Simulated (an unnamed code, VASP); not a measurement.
Given: the input of a run of the unnamed code on AgBr.

The input input.yaml:

```yaml
crystal:
  lattice:
    - [0.0, 2.8891581698, 2.8891581698]
    - [2.8891581698, 0.0, 2.8891581698]
    - [2.8891581698, 2.8891581698, 0.0]
  atoms:
    - { symbol: Ag, position: [0.0, 0.0, 0.0] }
    - { symbol: Br, position: [0.5, 0.5, 0.5] }
hamiltonian:
  xc: blyp
  pseudopotentials: { kind: paw }
  dispersion: d4
kpoints:
  mp_grid: { grid: [8, 8, 8] }
scf:
  occupations: { method: fermi_dirac, width: 0.05 }
output:
  forces: true
  stress: true
  eigenvalues: true
```

Potentials or basis: unnamed-code PAW.

The run is started by

```sh
$ dft run input.yaml --threads 2 --pin off --max-ram 5120MiB --backend cpu --events-out ev --progress --plain --runs-dir out
```

Question: Translate it to VASP 6.6.1. Potentials there: VASP PAW PBE potentials, release 64 (Ag, Br).

Answer: As run (the cutoff follows the program's own potentials):

The input INCAR:

```
PREC = Accurate ; ENCUT = 500
EDIFF = 1E-6 ; ISMEAR = -1
SIGMA = 0.05 ; LREAL = F
LASPH = T ; NELM = 120
ALGO = Normal ; ISIF = 2
LWAVE = F ; LCHARG = T
GGA = B5 ; ALDAX = 1.0
AGGAX = 1.0 ; AGGAC = 1.0
ALDAC = 0.0 ; IVDW = 13
VDW_S6 = 1.0 ; VDW_S8 = 2.34076671
VDW_A1 = 0.44488865 ; VDW_A2 = 4.0933009
LELF = T ; LVHAR = T
NBANDS = 16 ; GGA_COMPAT = F
```

The input KPOINTS:

```
Automatic mesh
0
Gamma
  8 8 8
```

POSCAR

```
AgBr
1.0
    0.0000000000      2.8891581698      2.8891581698
    2.8891581698      0.0000000000      2.8891581698
    2.8891581698      2.8891581698      0.0000000000
Ag Br
1 1
Direct
    0.0000000000      0.0000000000      0.0000000000
    0.5000000000      0.5000000000      0.5000000000
```

Potentials or basis: VASP PAW PBE potentials, release 64 (Ag, Br).

Launch:

```bash
$ cat potpaw_PBE.64/Ag/POTCAR potpaw_PBE.64/Br/POTCAR > POTCAR
$ mpirun -np 1 vasp_std > vasp.out
```

Both were run:

|  | VASP | unnamed code | unnamed code less VASP |
| --- | --- | --- | --- |
| gap on the k mesh at the Fermi level (eV) | 0.75 | 0.72 | -0.026 |
| least direct gap on the mesh (eV) | 2.58 | 2.55 | -0.033 |
| pressure (GPa) | 0.3 | 0.2 | -0.07 |

VASP's potentials were made for PBE, not for BLYP. VASP's potentials hold 18 valence electrons a cell and the unnamed code's 26, so a difference there can come from the potentials and not from the codes.

Cost of the runs:

|  | unnamed code | VASP |
| --- | --- | --- |
| wall time | 0.84 s | not given |
| run on | 2 threads | 1 core |
| processor | AMD EPYC 7B13 (Zen 3) | Intel Xeon 8259CL |
| launch command | `dft run input.yaml --threads 2 --pin off --max-ram 5120MiB --backend cpu --events-out ev --progress --plain --runs-dir out` | `mpirun -np 1 vasp_std > vasp.out` |

Each run was timed once on a host shared with other jobs, which can slow it. A run may also have computed things that aren't shown. The unnamed code was a development build.
